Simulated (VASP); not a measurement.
# Mg (P1) in VASP: notebook

Runs on Mg. Level: PBE. Tasks: single point.

Program: VASP 6.6.1. These are calculated values, not measurements. Logs are shortened: lines on timing, memory, paths and dates and some standing lists are left out, and cuts for length are marked.

## (1) The cell of the first run

The typed cell holds 18 atoms: a = 7.719 Å, b = 7.719 Å, c = 7.719 Å, α = 78.37°, β = 78.37°, γ = 78.37°.

## (2) Single point, PBE

File INCAR:

```
SYSTEM = Mg
  PREC = Accurate
  ENCUT = 520
  EDIFF = 1E-7
  ISMEAR = -1
  SIGMA = 0.1034
  LREAL = Auto
  LASPH = .TRUE.
  NELM = 60
  ALGO = Normal
  ISIF = 2
  LWAVE = .FALSE.
  LCHARG = .TRUE.
  GGA = PE
  LELF = .TRUE.
  LVHAR = .TRUE.
  NBANDS = 33
```

File KPOINTS:

```
Automatic mesh
0
Gamma
  2 2 2
  0.5 0.5 0.5
```

File POSCAR:

```
Mg
1.0
    0.0000000001      5.6317694926      5.2788948365
   -4.8772554489     -2.8158847463      5.2788948365
    4.8772554488     -2.8158847463      5.2788948365
Mg
18
Direct
    0.3288664119      0.6621120452      0.2787683759
    0.6303839127      0.6588351831      0.9291257212
    0.3337413585      0.3298367796      0.6296408427
    0.2865651569      0.9953959887      0.9221068195
    0.6595101245      0.3226418768      0.2668438972
    0.9270180513      0.6500234869      0.6432112540
    0.9493956431      0.3322509015      1.0002409287
    0.6540729807      0.9999259204      0.6590852535
    0.9802362046      0.9506714511      0.2846185789
    0.3518848110      0.7479977606      0.6467926863
    0.7057714306      0.6942150397      0.3829668355
    0.3755754942      0.4043405519      0.0276393479
    0.3923086495      0.0301587934      0.2659516511
    0.7481836637      0.3409156730      0.6723725789
    0.0049298573      0.6708829299      0.0048126299
    0.0598863977      0.3765638192      0.3500136413
    0.7257403731      0.0572545676     -0.0217884524
    0.0360515835      0.0184086296      0.7144236396
```

Potentials or basis: VASP PAW PBE potentials, release 64 (Mg).

Command:

```console
$ cat potpaw_PBE.64/Mg/POTCAR > POTCAR
$ mpirun -np 1 vasp_std > vasp.out
```

OUTCAR:

```text
SYSTEM = Mg
   PREC = Accurate
   ENCUT = 520
   EDIFF = 1E-7
   ISMEAR = -1
   LREAL = Auto
   LASPH = .TRUE.
   NELM = 60
   ISIF = 2
   GGA = PE

 ion  position               nearest neighbor table
   1  0.329  0.662  0.279-  13 2.96  12 2.97  10 3.09   9 3.13   2 3.19  16 3.22  11 3.24   5 3.27
                             3 3.33   4 3.39  15 3.57
   2  0.630  0.659  0.929-   6 2.84  12 2.94   8 3.02  15 3.09   1 3.19   7 3.19  10 3.25   5 3.29
                             4 3.32  14 3.33  17 3.41
   3  0.334  0.330  0.630-   4 3.10   8 3.18  16 3.24  10 3.29  14 3.30  12 3.33   1 3.33   5 3.37
                            18 3.53   6 3.58
   4  0.287  0.995  0.922-  18 2.71  13 3.01  10 3.04   3 3.10   8 3.14   9 3.29   2 3.32   7 3.34
                             1 3.39  15 3.52  17 3.64  12 3.64
   5  0.660  0.323  0.267-   7 2.72  12 3.04  17 3.22   1 3.27  11 3.28   2 3.29  13 3.35   3 3.37
                            14 3.37   9 3.39  16 3.40   8 3.51
   6  0.927  0.650  0.643-  11 2.82   2 2.84  14 2.94  15 3.01   8 3.08   9 3.25  16 3.28  18 3.30
                             7 3.31  10 3.52   3 3.58
   7  0.949  0.332  0.000-   5 2.72  15 2.74  17 3.04  16 3.09   2 3.19  14 3.21   9 3.30   6 3.31
                             4 3.34  18 3.48  12 3.50
   8  0.654  1.000  0.659-  17 2.77  14 2.89   2 3.02   6 3.08  18 3.10   4 3.14   3 3.18  10 3.35
                            11 3.40   9 3.46   5 3.51
   9  0.980  0.951  0.285-  11 3.07   1 3.13   6 3.25  17 3.25   4 3.29   7 3.30  15 3.30  13 3.33
                             5 3.39   8 3.46  18 3.58  16 3.61
  10  0.352  0.748  0.647-  18 2.91   4 3.04  11 3.07   1 3.09   2 3.25  13 3.29   3 3.29   8 3.35
                            15 3.49   6 3.52  12 3.55
  11  0.706  0.694  0.383-   6 2.82   9 3.07  10 3.07  14 3.16   1 3.24   5 3.28  13 3.29  16 3.29
                            15 3.35   8 3.40
  12  0.376  0.404  0.028-   2 2.94   1 2.97   5 3.04  13 3.09  16 3.12  15 3.18   3 3.33  17 3.42
                             7 3.50  10 3.55  14 3.58   4 3.64
  13  0.392  0.030  0.266-   1 2.96   4 3.01  17 3.05  12 3.09  11 3.29  10 3.29   9 3.33   5 3.35
                            16 3.38
  14  0.748  0.341  0.672-  17 2.88   8 2.89   6 2.94  18 3.00  16 3.10  11 3.16   7 3.21   3 3.30
                             2 3.33   5 3.37  12 3.58
  15  0.005  0.671  0.005-   7 2.74   6 3.01   2 3.09  18 3.15  16 3.17  12 3.18   9 3.30  17 3.30
                            11 3.35  10 3.49   4 3.52   1 3.57
  16  0.060  0.377  0.350-   7 3.09  14 3.10  12 3.12  15 3.17   1 3.22   3 3.24   6 3.28  11 3.29
                            13 3.38   5 3.40  18 3.53   9 3.61
  17  0.726  0.057  0.978-   8 2.77  18 2.82  14 2.88   7 3.04  13 3.05   5 3.22   9 3.25  15 3.30
                             2 3.41  12 3.42   4 3.64
  18  0.036  0.018  0.714-   4 2.71  17 2.82  10 2.91  14 3.00   8 3.10  15 3.15   6 3.30   7 3.48
                            16 3.53   3 3.53   9 3.58

  LATTYP: Found a trigonal (rhomboedric) cell.
 ALAT       =     7.7190386910
 COS(alpha) =     0.2015374245

  Lattice vectors:

 A1 = (   0.0000000001,   5.6317694926,   5.2788948365)
 A2 = (  -4.8772554489,  -2.8158847463,   5.2788948365)
 A3 = (   4.8772554488,  -2.8158847463,   5.2788948365)

Analysis of symmetry for initial positions (statically):
=====================================================================
 Subroutine PRICEL returns:
 Original cell was already a primitive cell.

 Routine SETGRP: Setting up the symmetry group for a
 trigonal (rhombohedral) supercell.

 Subroutine GETGRP returns: Found  1 space group operations
 (whereof  1 operations were pure point group operations)
 out of a pool of 12 trial point group operations.

The static configuration has the point symmetry C_1 .

Analysis of symmetry for dynamics (positions and initial velocities):
=====================================================================
 Subroutine PRICEL returns:
 Original cell was already a primitive cell.

 Routine SETGRP: Setting up the symmetry group for a
 trigonal (rhombohedral) supercell.

 Subroutine GETGRP returns: Found  1 space group operations
 (whereof  1 operations were pure point group operations)
 out of a pool of 12 trial point group operations.

The dynamic configuration has the point symmetry C_1 .

 Subroutine INISYM returns: Found  1 space group operations
 (whereof  1 operations are pure point group operations),
 and found     1 'primitive' translations

----------------------------------------------------------------------------------------

                                     Primitive cell

  volume of cell :     434.9954

  direct lattice vectors                    reciprocal lattice vectors
     0.000000000  5.631769493  5.278894837     0.000000000  0.118376057  0.063144530
    -4.877255449 -2.815884746  5.278894837    -0.102516673 -0.059188029  0.063144530
     4.877255449 -2.815884746  5.278894837     0.102516673 -0.059188029  0.063144530

  length of vectors
     7.719038691  7.719038691  7.719038691     0.134164535  0.134164535  0.134164535

  position of ions in fractional coordinates (direct lattice)
     0.328866412  0.662112045  0.278768376
     0.630383913  0.658835183  0.929125721
     0.333741358  0.329836780  0.629640843
     0.286565157  0.995395989  0.922106820
     0.659510125  0.322641877  0.266843897
     0.927018051  0.650023487  0.643211254
[... 10 lines left out ...]
     0.725740373  0.057254568  0.978211548
     0.036051583  0.018408630  0.714423640

  ion indices of the primitive-cell ions
   primitive index   ion index
                 1           1
                 2           2
                 3           3
                 4           4
                 5           5
                 6           6
[... 10 lines left out ...]
                17          17
                18          18

----------------------------------------------------------------------------------------

 KPOINTS: Automatic mesh

Automatic generation of k-mesh.
 Grid dimensions read from file:
 generate k-points for:    2    2    2

 Generating k-lattice:

  Cartesian coordinates                     Fractional coordinates (reciprocal lattice)
     0.000000000  0.059188029  0.031572265     0.500000000  0.000000000  0.000000000
    -0.051258336 -0.029594014  0.031572265     0.000000000  0.500000000  0.000000000
     0.051258336 -0.029594014  0.031572265     0.000000000  0.000000000  0.500000000

  Length of vectors
     0.067082268  0.067082268  0.067082268

  Shift w.r.t. Gamma in fractional coordinates (k-lattice)
     0.500000000  0.500000000  0.500000000

 Subroutine IBZKPT returns following result:
 ===========================================

 Found      4 irreducible k-points:

 Following reciprocal coordinates:
            Coordinates               Weight
  0.250000  0.250000  0.250000      2.000000
 -0.250000  0.250000  0.250000      2.000000
  0.250000 -0.250000  0.250000      2.000000
  0.250000  0.250000 -0.250000      2.000000
   k-points           NKPTS =      4   k-points in BZ     NKDIM =      4   number of bands    NBANDS=     33
   number of dos      NEDOS =    301   number of ions     NIONS =     18
   total plane-waves  NPLWV = 216000
   dimension x,y,z NGX =    60 NGY =   60 NGZ =   60
   dimension x,y,z NGXF=   120 NGYF=  120 NGZF=  120
   ions per type =              18
   NGX,Y,Z   is equivalent  to a cutoff of  12.92, 12.92, 12.92 a.u.
   NGXF,Y,Z  is equivalent  to a cutoff of  25.84, 25.84, 25.84 a.u.
 SYSTEM =  Mg
   PREC   = accura    normal or accurate (medium, high low for compatibility)
   ISTART =      0    job   : 0-new  1-cont  2-samecut
   ICHARG =      2    charge: 1-file 2-atom 10-const
   ISPIN  =      1    spin polarized calculation?
   LNONCOLLINEAR =      F non collinear calculations
   LSORBIT =      F    spin-orbit coupling
   LASPH  =      T    aspherical Exc in radial PAW
   ENCUT  =  520.0 eV  38.22 Ry    6.18 a.u.  14.35 14.35 14.35*2*pi/ulx,y,z
   NELM   =     60;   NELMIN=  2; NELMDL= -5     # of ELM steps
   EDIFF  = 0.1E-06   stopping-criterion for ELM
   LREAL  =      T    real-space projection
   EDIFFG = 0.1E-05   stopping-criterion for IOM
   NSW    =      0    number of steps for IOM
   IBRION =     -1    ionic relax: 0-MD 1-quasi-New 2-CG
   NFREE  =      0    steps in history (QN), initial steepest desc. (CG)
   ISIF   =      2    stress and relaxation
   ISYM   =      2    0-nonsym 1-usesym 2-fastsym
   POTIM  = 0.5000    time-step for ionic-motion
   TEBEG  =    0.0;   TEEND  =   0.0 temperature during run
   PSTRESS=    0.0 pullay stress
   NELECT =      36.0000    total number of electrons
   NUPDOWN=      -1.0000    fix difference up-down
   EMIN   =  10.00;   EMAX   =-10.00  energy-range for DOS
   EFERMI =   0.00;   METHOD = LEGACY
   ISMEAR =    -1;   SIGMA  =   0.10  broadening in eV -4-tet -1-fermi 0-gaus
   EFERMI_NEDOS =   21; number of points for ismear=-14 and -15
   IALGO  =     38    algorithm
   IMIX   =      4    mixing-type and parameters
     AMIX     =   0.40;   BMIX     =  1.00
     AMIX_MAG =   1.60;   BMIX_MAG =  1.00
  volume/ion in A,a.u.               =      24.17       163.08
  Fermi-wavevector in a.u.,A,eV,Ry     =   0.713424  1.348175  6.925001  0.508973
  Thomas-Fermi vector in A             =   1.801058
   LORBIT       =      0    0 simple, 1 ext, 2 COOP (PROOUT), +10 PAW based schemes
   GGA     = PE    functional components
   LHFCALC =     F    Hartree Fock is set to
   AEXX    =    0.0000 exact exchange contribution
   IVDW    =     0    specifies the selected vdW correction
   LEPSILON=     F    determine dielectric tensor
   LRPA    =     F    only Hartree local field effects (RPA)
 non-spin polarized calculation
  energy-cutoff  :      520.00
  volume of cell :      435.00
 maximum number of plane-waves:     11722
 NGX is ok and might be reduce to    60

 number of electron      36.0000000 magnetization

 Free energy of the ion-electron system (eV)
  ---------------------------------------------------
  ext. energy  EPLUGINS =         0.00000000
  ---------------------------------------------------
  free energy    TOTEN  =       -25.17584887 eV

  energy without entropy =      -24.78697849  energy(sigma->0) =      -24.98141368

 E-fermi :   2.3358     XC(G=0):  -8.3071

 val. band max:        2.3191559399   @ k =   0.2500  -0.2500   0.2500
 cond. band min:       2.3949019533   @ k =  -0.2500   0.2500   0.2500
 fundamental gap:      0.0757460134
 Fermi energy:         2.3357992382

 k-point     1 :       0.2500    0.2500    0.2500
  band No.  band energies     occupation
      1      -4.0770      2.00000
      2      -2.4785      2.00000
      3      -2.3389      2.00000
      4      -2.0551      2.00000
      5      -1.6099      2.00000
      6      -1.4679      2.00000
[... 22 lines left out ...]
     29       4.5075      0.00000
     30       4.6306      0.00000

 k-point     2 :      -0.2500    0.2500    0.2500
  band No.  band energies     occupation
      1      -3.8694      2.00000
      2      -2.9289      2.00000
      3      -2.6710      2.00000
      4      -2.3462      2.00000
      5      -1.9971      2.00000
      6      -0.8964      2.00000
[... 22 lines left out ...]
     29       4.9549      0.00000
     30       5.2090      0.00000

 k-point     3 :       0.2500   -0.2500    0.2500
  band No.  band energies     occupation
      1      -3.8642      2.00000
      2      -2.9665      2.00000
      3      -2.6258      2.00000
      4      -2.3819      2.00000
      5      -1.9677      2.00000
      6      -0.8748      2.00000
[... 22 lines left out ...]
     29       5.0032      0.00000
     30       5.0624      0.00000

 k-point     4 :       0.2500    0.2500   -0.2500
  band No.  band energies     occupation
      1      -3.8708      2.00000
      2      -2.9375      2.00000
      3      -2.5805      2.00000
      4      -2.4440      2.00000
      5      -2.0023      2.00000
      6      -0.7979      2.00000
[... 22 lines left out ...]
     29       5.0160      0.00000
     30       5.1123      0.00000
 [bands above 30 left out]

------------------------ aborting loop because EDIFF is reached ----------------------------------------

  FORCE on cell =-STRESS in cart. coord.  units (eV):
  Direction    XX          YY          ZZ          XY          YZ          ZX
  --------------------------------------------------------------------------------------
  -------------------------------------------------------------------------------------
  Total        1.5543629      0.3044327      0.2873170     -0.7051402     -0.1071609     -0.0565518
  in kB        5.7250378      1.1212882      1.0582474     -2.5971764     -0.3946956     -0.2082918
  external PRESSURE =       2.6348578 kB  Pullay stress =       0.0000000 kB

 VOLUME and BASIS-vectors are now :
 -----------------------------------------------------------------------------
  energy-cutoff  :      520.00
  volume of cell :      435.00
      direct lattice vectors                 reciprocal lattice vectors
     0.000000000  5.631769493  5.278894837     0.000000000  0.118376057  0.063144530
    -4.877255449 -2.815884746  5.278894837    -0.102516673 -0.059188029  0.063144530
     4.877255449 -2.815884746  5.278894837     0.102516673 -0.059188029  0.063144530

 POSITION                                       TOTAL-FORCE (eV/Angst)
 -----------------------------------------------------------------------------------
     -1.86966     -0.79731      6.70286         0.197217     -0.115355     -0.081462
      1.31828     -0.92134     11.71041         0.232614     -0.423924      0.209206
      1.46222     -0.82222      6.82677        -0.161418     -0.074101     -0.088753
     -0.35745     -3.78560     11.63504         0.533459      0.129697      0.703903
     -0.27214      2.05429      6.59332         0.670595     -0.683321      0.103551
     -0.03323      1.57915     11.72048        -0.225438      1.017094      0.571932
[... 10 lines left out ...]
      4.49174      1.17145      9.29722         0.970171     -0.661127      0.354354
      3.39464     -1.86054      4.05886        -0.852275      0.126806     -0.525345
 -----------------------------------------------------------------------------------
    total drift:                                0.000166      0.004083     -0.001040

  FREE ENERGIE OF THE ION-ELECTRON SYSTEM (eV)
  ---------------------------------------------------
  free  energy   TOTEN  =       -25.1758488712 eV

  energy  without entropy=      -24.7869784882  energy(sigma->0) =      -24.98141368
```

Wall time 4 min (1 thread of Intel Xeon 8259CL, shared host); peak memory 0.47 GiB.

Results:

```
Free energy            : -25.1758 eV
Pressure               : 0.3 GPa
Largest force          : 1.291 eV/Å
Band gap on the k mesh : zero (filled and empty bands overlap)
```

Forces on the atoms (eV/Å):
```
Mg   0.197 -0.115 -0.081
Mg   0.233 -0.424  0.209
Mg  -0.161 -0.074 -0.089
Mg   0.533  0.130  0.704
Mg   0.671 -0.683  0.104
Mg  -0.225  1.017  0.572
Mg  -0.078  1.232 -0.378
Mg  -0.579  0.218 -1.055
Mg  -0.148 -0.136  0.282
Mg   0.306  0.234 -0.127
Mg  -0.385 -0.065 -0.525
Mg  -0.018  0.158 -0.745
Mg   0.296 -0.371  0.496
Mg  -0.528 -0.447 -0.119
Mg  -0.332 -0.092  0.954
Mg   0.102 -0.046 -0.031
Mg   0.970 -0.661  0.354
Mg  -0.852  0.127 -0.525
```

Caveat: the k points lie up to 0.42 Å⁻¹ apart; the atoms stand as in a frame of molecular dynamics; forces of over 1 eV/Å act on the atoms, so gaps and moduli don't describe the material at rest.

(Part 1 of 2 ends here.)

The gap in the log of VASP goes by the Fermi energy; the results here count the filled bands.